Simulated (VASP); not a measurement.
Write the native input for VASP 6.6.1 that does the following.

```yaml
Task: single point
Functional: PBE
Potentials_or_basis: VASP PAW PBE potentials, release 64 (Si, Bi_d, S)
Cutoff: 520 eV
k_mesh: 6 × 6 × 4
Occupations: gaussian, width 0.1 eV
Spin: no spin polarisation
Dipole_correction: no
Further_INCAR_settings: ALGO = Normal; EDIFF = 1e-06; NBANDS = 30
```

The structure of Si2Bi2S lies in POSCAR:

```
Si2Bi2S
1.0
    3.7853939392     -0.0000000024      0.0000000000
   -1.8926969675      3.2782473159      0.0000000000
    0.0000000000      0.0000000000      9.5013998253
Si Bi S
2 2 1
Direct
    0.6666666667      0.3333333333      0.4441087923
    0.3333333333      0.6666666667      0.5558912077
    0.6666666667      0.3333333333      0.7881735169
    0.3333333333      0.6666666667      0.2118264831
    0.0000000000      0.0000000000      0.0000000000
```

The cell was generated, and may not be a known phase.

These files were run (other wordings do the same):

INCAR

```
SYSTEM = Si2Bi2S
PREC = Accurate
ENCUT = 520
EDIFF = 1E-6
ISMEAR = 0
SIGMA = 0.1
LREAL = .False.
LASPH = .True.
NELM = 60
ALGO = Normal
ISIF = 2
LWAVE = .False.
LCHARG = .False.
GGA = PE
NBANDS = 30
```

KPOINTS

```
Automatic mesh
0
Gamma
  6 6 4
  0 0 0
```

Potentials or basis: VASP PAW PBE potentials, release 64 (Si, Bi_d, S).

Command:

```console
$ cat potpaw_PBE.64/Si/POTCAR potpaw_PBE.64/Bi_d/POTCAR potpaw_PBE.64/S/POTCAR > POTCAR
$ mpirun -np 1 vasp_std > vasp.out
```

It gave:

The pressure is -0.1 GPa and the band gap on the k mesh is zero (bands 22 and 23 overlap by 2.21 eV).

Caveat: spin-orbit coupling is left out, which moves the levels of the heavy elements.

Run time: 2.4 min on 1 thread of Intel Xeon 8259CL, on a shared host, peak memory 0.27 GiB.
